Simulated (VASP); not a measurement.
A run of VASP 6.6.1:

File INCAR:

```
SYSTEM = Al48N47F
  PREC = Accurate
  ENCUT = 520
  EDIFF = 1E-6
  ISMEAR = -1
  SIGMA = 0.05
  LREAL = Auto
  LASPH = .TRUE.
  NELM = 120
  ALGO = Normal
  ISIF = 2
  LWAVE = .FALSE.
  LCHARG = .FALSE.
  GGA = PS
  NBANDS = 247
  GGA_COMPAT = .FALSE.
```

The input KPOINTS:

```
regular mesh
0
G
  1 1 1
  0 0 0
```

POSCAR

```
Al48N47F
1.0
    9.3414480000      0.0000000000      0.0000000000
    0.0000000000     10.7865750000      0.0000000000
    0.0000000000      0.0000000000      9.9670570000
Al N F
48 47 1
Direct
    0.1657380000      0.0834270000      0.2501430000
    0.1650410000      0.0843030000      0.7494980000
    0.9988250000      0.3342100000      0.2500230000
    0.9989670000      0.3339040000      0.7495810000
    0.4992730000      0.0834170000      0.2498250000
    0.4988550000      0.0842120000      0.7492630000
    0.3328800000      0.3333700000      0.2474620000
    0.3299720000      0.3324340000      0.7492790000
    0.1684860000      0.5838690000      0.2512960000
    0.1623250000      0.5835770000      0.7526920000
    0.9997900000      0.8337930000      0.2504620000
    0.9989360000      0.8338450000      0.7498980000
    0.8328360000      0.0841120000      0.2499620000
    0.8327920000      0.0836340000      0.7493450000
    0.6641340000      0.3336360000      0.2499380000
    0.6680770000      0.3319910000      0.7488870000
    0.5059860000      0.5808780000      0.2035440000
    0.4969320000      0.5848370000      0.7451530000
    0.3337460000      0.8321970000      0.2511210000
    0.3306480000      0.8372220000      0.7524950000
    0.8326650000      0.5852000000      0.2502900000
    0.8345150000      0.5829950000      0.7489750000
    0.6668000000      0.8337010000      0.2473640000
    0.6658210000      0.8364950000      0.7490690000
    0.9990220000      0.1673970000      0.4995620000
    0.9991050000      0.1673960000      0.9998440000
    0.3330670000      0.1674960000      0.4986180000
    0.3317330000      0.1663670000      0.9998730000
    0.1665350000      0.4186490000      0.4992300000
    0.1650320000      0.4165650000      0.0007300000
    0.9999730000      0.6678940000      0.5000690000
    0.9992490000      0.6669790000      0.0015800000
    0.6651960000      0.1668050000      0.4996240000
    0.6665310000      0.1666320000      0.9998380000
    0.4963760000      0.4208890000      0.5055350000
    0.4989090000      0.4117250000      0.9895590000
    0.3368230000      0.6645240000      0.5124460000
    0.3299270000      0.6688250000      0.9938400000
    0.1659140000      0.9169750000      0.4999290000
    0.1652250000      0.9177470000      0.0012580000
    0.8321350000      0.4174950000      0.4988300000
    0.8325950000      0.4170420000      0.0002060000
    0.6619940000      0.6671160000      0.5051180000
    0.6712000000      0.6702450000      0.9895150000
    0.4979440000      0.9156160000      0.4992770000
    0.4994460000      0.9183170000      0.0004360000
    0.8320920000      0.9165630000      0.4988160000
    0.8333630000      0.9179110000      0.9999360000
    0.9993660000      0.1674640000      0.1908210000
    0.9988500000      0.1676500000      0.6905080000
    0.3321870000      0.1662330000      0.1907730000
    0.3319170000      0.1668230000      0.6894170000
    0.1658820000      0.4172070000      0.1914280000
    0.1652850000      0.4177120000      0.6902520000
    0.0011320000      0.6669960000      0.1923510000
    0.9989190000      0.6677070000      0.6905830000
    0.6661110000      0.1667540000      0.1909460000
    0.6660180000      0.1659390000      0.6902200000
    0.4980470000      0.4103520000      0.1784380000
    0.4992890000      0.4146560000      0.6966290000
    0.3346900000      0.6663650000      0.1876750000
    0.3262500000      0.6706000000      0.7036830000
    0.1667930000      0.9164140000      0.1919520000
    0.1646020000      0.9183450000      0.6908100000
    0.8312650000      0.4178570000      0.1917370000
    0.8328220000      0.4169230000      0.6895660000
    0.6730740000      0.6716160000      0.1780980000
    0.6678060000      0.6683070000      0.6961630000
    0.4995260000      0.9168460000      0.1911390000
    0.4981920000      0.9174830000      0.6901860000
    0.8336340000      0.9177770000      0.1908840000
    0.8327520000      0.9174470000      0.6895110000
    0.1659570000      0.0841540000      0.4407580000
    0.1651680000      0.0836440000      0.9407140000
    0.9994830000      0.3342830000      0.4406220000
    0.9988700000      0.3337380000      0.9408760000
    0.4989640000      0.0827990000      0.4405080000
    0.4990320000      0.0845750000      0.9405130000
    0.3342140000      0.3356590000      0.4391880000
    0.3290680000      0.3319060000      0.9385280000
    0.1676790000      0.5853870000      0.4420610000
    0.1640110000      0.5826470000      0.9426600000
    0.9991120000      0.8343330000      0.4409340000
    0.9993210000      0.8334740000      0.9412750000
    0.8321790000      0.0836760000      0.4406430000
    0.8331350000      0.0838270000      0.9404170000
    0.6631160000      0.3337600000      0.4427130000
    0.6687680000      0.3320070000      0.9385380000
    0.5000690000      0.5835350000      0.9434790000
    0.3318270000      0.8314530000      0.4420760000
    0.3324010000      0.8365780000      0.9425440000
    0.8321730000      0.5858010000      0.4428560000
    0.8355930000      0.5825150000      0.9387030000
    0.6645780000      0.8313630000      0.4391370000
    0.6661790000      0.8375070000      0.9383360000
    0.5699050000      0.5502180000      0.3719950000
```

Potentials or basis: VASP PAW PBE potentials, release 64 (Al, N, F).

Launch:

```bash
$ cat potpaw_PBE.64/Al/POTCAR potpaw_PBE.64/N/POTCAR potpaw_PBE.64/F/POTCAR > POTCAR
$ mpirun -np 1 vasp_gam > vasp.out
```

Hardware: 1 thread of Intel(R) Xeon(R) Processor (Emerald Rapids), with other jobs on the host.

Q: Estimate the wall time of this run.

A: It took 7.6 min on 1 thread of Intel(R) Xeon(R) Processor (Emerald Rapids) (shared host), peak memory 0.88 GiB. Counts: scf iterations 17, k points 1.
